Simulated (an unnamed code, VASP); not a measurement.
## MgI2: VASP beside the unnamed code

```
Mg I
1.0
     4.13073    0.00000    0.00000
    -2.06536    3.57731    0.00000
     0.00000    0.00000    7.12970
Mg I
1 2
Direct
  0.00000 0.00000 0.00000
  0.33333 0.66667 0.76569
  0.66667 0.33333 0.23431
```

Change from the starting cell: strain along c alone, the other axes held, atoms relaxed: +1.5 %.

Alike in both runs: functional PBEsol; k mesh 6 × 6 × 4; occupations gaussian, width 0.02 eV; no spin polarisation.

The unnamed code relaxed the structure, and its values are those at the end. VASP's run is a single point on that final structure, the one shown.

```csv
,VASP,unnamed code
version,VASP 6.6.1,unnamed code
potentials or method,"VASP PAW PBE potentials, release 64 (Mg, I)","scalar-relativistic, plane waves, PAW"
plane-wave cutoff (eV),520,420
valence electrons in the cell,16,44
```

|  | VASP | unnamed code | unnamed code less VASP |
| --- | --- | --- | --- |
| gap on the k mesh at the Fermi level (eV) | 3.54 | 3.55 | +0.011 |
| least direct gap on the mesh (eV) | 3.69 | 3.70 | +0.007 |
| pressure (GPa) | -0.1 | -0.1 | +0.02 |
| rms of the force components (eV/Å) | 0.003 | 0.001 | -0.0020 |

VASP's potentials were made for PBE, not for PBEsol. With one functional, cell and mesh, what is left measures potentials, basis and numerics. VASP's potentials hold 16 valence electrons a cell and the unnamed code's 44, so a difference there can come from the potentials and not from the codes. The unnamed code's warnings: stress scf threshold loose.

Neither program's run includes spin-orbit coupling.

Cost of the runs:

|  | VASP | unnamed code |
| --- | --- | --- |
| wall time | not given | 11 s |
| run on | 1 core | 1 thread |
| processor | AMD EPYC 9R45 (Zen 5) | Arm Neoverse V2 |
| launch command | `mpirun -np 1 vasp_std > vasp.out` | `dft run input.yaml --threads 1 --pin off --max-ram 2560MiB --backend cpu --events-out ev --progress --plain --runs-dir out` |

Each time is that of a single run on a host shared with other jobs, which can slow it. The unnamed code's time covers its whole relaxation, of 4 steps. The unnamed code was a development build. These times show the scale of the cost.
